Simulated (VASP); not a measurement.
# NiPt (P4/mmm) in VASP: notebook, part 2 of 3

VASP 6.6.1.

## (3) Single point, LDA (8.67 Å³/atom)

This run uses another cell than the first one, of 8.67 Å³/atom.

INCAR reads:

```
PREC     = Accurate       # precision mode
ENCUT    = 600            # plane-wave cutoff, eV
EDIFF    = 1E-6           # SCF threshold, eV
ISMEAR   = -1             # smearing method
SIGMA    = 0.1            # smearing width, eV
LREAL    = False          # projectors in reciprocal space
LASPH    = True           # aspherical terms in the spheres
NELM     = 120            # most SCF steps
ALGO     = Normal         # electronic algorithm
ISIF     = 2              # what is computed and relaxed
LWAVE    = False          # write WAVECAR
LCHARG   = False          # write CHGCAR
NBANDS   = 17             # bands
GGA_COMPAT= False
```

KPOINTS reads:

```
regular mesh
0
Gamma
  11 11 8
```

POSCAR reads:

```
NiPt
1.0
    2.3594328455      0.0000000000      0.0000000000
    0.0000000000      2.3594328455      0.0000000000
    0.0000000000      0.0000000000      3.1154956867
Ni Pt
1 1
Direct
    0.5000000000      0.5000000000      0.5000000000
    0.0000000000      0.0000000000      0.0000000000
```

Potentials or basis: VASP PAW LDA potentials, release 64 (Ni, Pt).

The run is started by

```bash
$ cat potpaw_LDA.64/Ni/POTCAR potpaw_LDA.64/Pt/POTCAR > POTCAR
$ mpirun -np 1 vasp_std > vasp.out
```

OUTCAR:

```text
PREC = Accurate
   ENCUT = 600
   EDIFF = 1E-6
   ISMEAR = -1
   LREAL = False
   LASPH = True
   NELM = 120
   ISIF = 2

 ion  position               nearest neighbor table
   1  0.500  0.500  0.500-   2 2.28   2 2.28   2 2.28   2 2.28   2 2.28   2 2.28   2 2.28   2 2.28

   2  0.000  0.000  0.000-   1 2.28   1 2.28   1 2.28   1 2.28   1 2.28   1 2.28   1 2.28   1 2.28

  LATTYP: Found a simple tetragonal cell.
 ALAT       =     2.3594328455
 C/A-ratio  =     1.3204426194

  Lattice vectors:

 A1 = (   2.3594328455,   0.0000000000,   0.0000000000)
 A2 = (   0.0000000000,   2.3594328455,   0.0000000000)
 A3 = (   0.0000000000,   0.0000000000,   3.1154956867)

Analysis of symmetry for initial positions (statically):
=====================================================================
 Subroutine PRICEL returns:
 Original cell was already a primitive cell.

 Routine SETGRP: Setting up the symmetry group for a
 simple tetragonal supercell.

 Subroutine GETGRP returns: Found 16 space group operations
 (whereof 16 operations were pure point group operations)
 out of a pool of 16 trial point group operations.

The static configuration has the point symmetry D_4h.

Analysis of symmetry for dynamics (positions and initial velocities):
=====================================================================
 Subroutine PRICEL returns:
 Original cell was already a primitive cell.

 Routine SETGRP: Setting up the symmetry group for a
 simple tetragonal supercell.

 Subroutine GETGRP returns: Found 16 space group operations
 (whereof 16 operations were pure point group operations)
 out of a pool of 16 trial point group operations.

The dynamic configuration has the point symmetry D_4h.

 Subroutine INISYM returns: Found 16 space group operations
 (whereof 16 operations are pure point group operations),
 and found     1 'primitive' translations

----------------------------------------------------------------------------------------

                                     Primitive cell

  volume of cell :      17.3437

  direct lattice vectors                    reciprocal lattice vectors
     2.359432846  0.000000000  0.000000000     0.423830668  0.000000000  0.000000000
     0.000000000  2.359432846  0.000000000     0.000000000  0.423830668  0.000000000
     0.000000000  0.000000000  3.115495687     0.000000000  0.000000000  0.320976211

  length of vectors
     2.359432846  2.359432846  3.115495687     0.423830668  0.423830668  0.320976211

  position of ions in fractional coordinates (direct lattice)
     0.500000000  0.500000000  0.500000000
     0.000000000  0.000000000  0.000000000

  ion indices of the primitive-cell ions
   primitive index   ion index
                 1           1
                 2           2

----------------------------------------------------------------------------------------

 KPOINTS: regular mesh

Automatic generation of k-mesh.
 Grid dimensions read from file:
 generate k-points for:   11   11    8

 Generating k-lattice:

  Cartesian coordinates                     Fractional coordinates (reciprocal lattice)
     0.038530061  0.000000000  0.000000000     0.090909091  0.000000000  0.000000000
     0.000000000  0.038530061  0.000000000     0.000000000  0.090909091  0.000000000
     0.000000000  0.000000000  0.040122026     0.000000000  0.000000000  0.125000000

  Length of vectors
     0.038530061  0.038530061  0.040122026

  Shift w.r.t. Gamma in fractional coordinates (k-lattice)
     0.000000000  0.000000000  0.000000000

 Subroutine IBZKPT returns following result:
 ===========================================

 Found    105 irreducible k-points:

 Following reciprocal coordinates:
            Coordinates               Weight
  0.000000  0.000000  0.000000      1.000000
  0.090909  0.000000  0.000000      4.000000
  0.181818  0.000000  0.000000      4.000000
  0.272727  0.000000  0.000000      4.000000
  0.363636  0.000000  0.000000      4.000000
  0.454545  0.000000  0.000000      4.000000
[... 16 lines left out ...]
  0.090909  0.000000  0.125000      8.000000
  0.181818  0.000000  0.125000      8.000000
 [... further k-points ...]
   k-points           NKPTS =    105   k-points in BZ     NKDIM =    105   number of bands    NBANDS=     17
   number of dos      NEDOS =    301   number of ions     NIONS =      2
   total plane-waves  NPLWV =  11200
   dimension x,y,z NGX =    20 NGY =   20 NGZ =   28
   dimension x,y,z NGXF=    40 NGYF=   40 NGZF=   56
   ions per type =               1   1
   NGX,Y,Z   is equivalent  to a cutoff of  14.09, 14.09, 14.94 a.u.
   NGXF,Y,Z  is equivalent  to a cutoff of  28.18, 28.18, 29.88 a.u.
 SYSTEM =  unknown system
   PREC   = accura    normal or accurate (medium, high low for compatibility)
   ISTART =      0    job   : 0-new  1-cont  2-samecut
   ICHARG =      2    charge: 1-file 2-atom 10-const
   ISPIN  =      1    spin polarized calculation?
   LNONCOLLINEAR =      F non collinear calculations
   LSORBIT =      F    spin-orbit coupling
   LASPH  =      T    aspherical Exc in radial PAW
   ENCUT  =  600.0 eV  44.10 Ry    6.64 a.u.   4.71  4.71  6.22*2*pi/ulx,y,z
   NELM   =    120;   NELMIN=  2; NELMDL= -5     # of ELM steps
   EDIFF  = 0.1E-05   stopping-criterion for ELM
   LREAL  =      F    real-space projection
   EDIFFG = 0.1E-04   stopping-criterion for IOM
   NSW    =      0    number of steps for IOM
   IBRION =     -1    ionic relax: 0-MD 1-quasi-New 2-CG
   NFREE  =      0    steps in history (QN), initial steepest desc. (CG)
   ISIF   =      2    stress and relaxation
   ISYM   =      2    0-nonsym 1-usesym 2-fastsym
   POTIM  = 0.5000    time-step for ionic-motion
   TEBEG  =    0.0;   TEEND  =   0.0 temperature during run
   PSTRESS=    0.0 pullay stress
   NELECT =      20.0000    total number of electrons
   NUPDOWN=      -1.0000    fix difference up-down
   EMIN   =  10.00;   EMAX   =-10.00  energy-range for DOS
   EFERMI =   0.00;   METHOD = LEGACY
   ISMEAR =    -1;   SIGMA  =   0.10  broadening in eV -4-tet -1-fermi 0-gaus
   EFERMI_NEDOS =   21; number of points for ismear=-14 and -15
   IALGO  =     38    algorithm
   IMIX   =      4    mixing-type and parameters
     AMIX     =   0.40;   BMIX     =  1.00
     AMIX_MAG =   1.60;   BMIX_MAG =  1.00
  volume/ion in A,a.u.               =       8.67        58.52
  Fermi-wavevector in a.u.,A,eV,Ry     =   1.716738  3.244164 40.098948  2.947190
  Thomas-Fermi vector in A             =   2.793868
   LORBIT       =      0    0 simple, 1 ext, 2 COOP (PROOUT), +10 PAW based schemes
   GGA     = CA    functional components
   LHFCALC =     F    Hartree Fock is set to
   AEXX    =    0.0000 exact exchange contribution
   IVDW    =     0    specifies the selected vdW correction
   LEPSILON=     F    determine dielectric tensor
   LRPA    =     F    only Hartree local field effects (RPA)
 non-spin polarized calculation
  energy-cutoff  :      600.00
  volume of cell :       17.34
 maximum number of plane-waves:       596
 NGX is ok and might be reduce to    20

 number of electron      19.9999997 magnetization

 Free energy of the ion-electron system (eV)
  ---------------------------------------------------
  ext. energy  EPLUGINS =         0.00000000
  ---------------------------------------------------
  free energy    TOTEN  =       -10.09248175 eV

  energy without entropy =      -10.03834630  energy(sigma->0) =      -10.06541402

 E-fermi :  18.9564     XC(G=0): -16.1400

 val. band max:       18.9203831115   @ k =   0.3636   0.1818   0.0000
 cond. band min:      18.9604078191   @ k =   0.1818   0.1818   0.3750
 fundamental gap:      0.0400247076
 Fermi energy:        18.9563526227

 k-point     1 :       0.0000    0.0000    0.0000
  band No.  band energies     occupation
      1       4.8357      2.00000
      2       8.0313      2.00000
      3       8.0773      2.00000
      4      13.6729      2.00000
      5      13.6729      2.00000
      6      15.1563      2.00000
[... 9 lines left out ...]
     16      36.7121      0.00000
     17      43.0761      0.00000
[... 441 lines left out ...]
 k-point    24 :       0.1818    0.0000    0.1250
  band No.  band energies     occupation
      1       6.2830      2.00000
      2       8.7639      2.00000
      3       9.5464      2.00000
      4      12.8503      2.00000
      5      14.0768      2.00000
      6      15.3230      2.00000
[... 9 lines left out ...]
     16      38.3208      0.00000
     17      39.2893      0.00000

 [... further k-points ...]

------------------------ aborting loop because EDIFF is reached ----------------------------------------

  FORCE on cell =-STRESS in cart. coord.  units (eV):
  Direction    XX          YY          ZZ          XY          YZ          ZX
  --------------------------------------------------------------------------------------
  -------------------------------------------------------------------------------------
  Total       28.2558936     28.2558936     25.9372266      0.0000000      0.0000000      0.0000000
  in kB     2610.2207166   2610.2207166   2396.0270826      0.0000000      0.0000000      0.0000000
  external PRESSURE =    2538.8228386 kB  Pullay stress =       0.0000000 kB

 VOLUME and BASIS-vectors are now :
 -----------------------------------------------------------------------------
  energy-cutoff  :      600.00
  volume of cell :       17.34
      direct lattice vectors                 reciprocal lattice vectors
     2.359432846  0.000000000  0.000000000     0.423830668  0.000000000  0.000000000
     0.000000000  2.359432846  0.000000000     0.000000000  0.423830668  0.000000000
     0.000000000  0.000000000  3.115495687     0.000000000  0.000000000  0.320976211

 POSITION                                       TOTAL-FORCE (eV/Angst)
 -----------------------------------------------------------------------------------
      1.17972      1.17972      1.55775         0.000000      0.000000      0.000000
      0.00000      0.00000      0.00000         0.000000      0.000000      0.000000
 -----------------------------------------------------------------------------------
    total drift:                               -0.000000      0.000000      0.000000

  FREE ENERGIE OF THE ION-ELECTRON SYSTEM (eV)
  ---------------------------------------------------
  free  energy   TOTEN  =       -10.0924817476 eV

  energy  without entropy=      -10.0383462963  energy(sigma->0) =      -10.06541402
```

Wall time 28 s (1 thread of Intel Xeon (Emerald Rapids), shared host); peak memory 0.16 GiB.

What came out:

```
Free energy            : -10.0925 eV
Pressure               : 253.9 GPa
Band gap on the k mesh : zero (bands 10 and 11 overlap by 3.68 eV)
```

Caveat: the stress differs along the axes, from 240 to 261 GPa; spin-orbit coupling is left out, which moves the levels of the heavy elements. Spin polarisation is off, so any magnetic state and its effect on volume and gap are missing.

## (4) Single point, LDA (10.51 Å³/atom)

This run uses another cell than the first one, of 10.51 Å³/atom.

INCAR reads:

```
PREC = Accurate
ENCUT = 600
EDIFF = 1E-6
ISMEAR = -1
SIGMA = 0.1
LREAL = F
LASPH = T
NELM = 120
ALGO = Normal
ISIF = 2
LWAVE = F
LCHARG = F
GGA = CA
NBANDS = 17
GGA_COMPAT = F
```

KPOINTS is that of step 3.

POSCAR reads:

```
NiPt
1.0
    2.5156852576      0.0000000000      0.0000000000
    0.0000000000      2.5156852576      0.0000000000
    0.0000000000      0.0000000000      3.3218180310
Ni Pt
1 1
Direct
    0.5000000000      0.5000000000      0.5000000000
    0.0000000000      0.0000000000      0.0000000000
```

The run is started by

```bash
$ cat potpaw_LDA.64/Ni/POTCAR potpaw_LDA.64/Pt/POTCAR > POTCAR
$ mpirun -np 1 vasp_std > vasp.out
```

Run time: 32 s. Hardware: 1 thread of Intel Xeon (Emerald Rapids), shared host; peak memory 0.16 GiB.

It converged, with:

| Property | Result |
| --- | --- |
| Free energy | -13.5401 eV |
| Pressure | 74.1 GPa |
| Band gap on the k mesh | zero (bands 10 and 11 overlap by 2.49 eV) |

Stress tensor (GPa, compression positive):
```
76.21  0.00  0.00
 0.00 76.21  0.00
 0.00  0.00 69.92
```

Levels at points of the mesh, in eV from the Fermi level:
| k point | band 6 | band 7 | band 8 | band 9 | band 10 | band 11 | band 12 | band 13 | band 14 | band 15 |
| --- | --- | --- | --- | --- | --- | --- | --- | --- | --- | --- |
| (0.00, 0.00, 0.00) | -2.70 | -1.89 | -1.12 | 0.16 | 0.45 | 0.45 | 3.09 | 12.89 | 12.89 | 13.87 |
| (0.00, 0.00, 0.50) | -2.69 | -2.69 | -2.04 | -1.97 | -1.97 | -1.17 | -0.65 | 16.93 | 17.22 | 18.71 |

Caveat: the stress differs along the axes, from 70 to 76 GPa; spin-orbit coupling is left out, which moves the levels of the heavy elements. Spin polarisation is off, so any magnetic state and its effect on volume and gap are missing.

[end of part 2 of 3]

The gap in the log of VASP goes by the Fermi energy; the results here count the filled bands.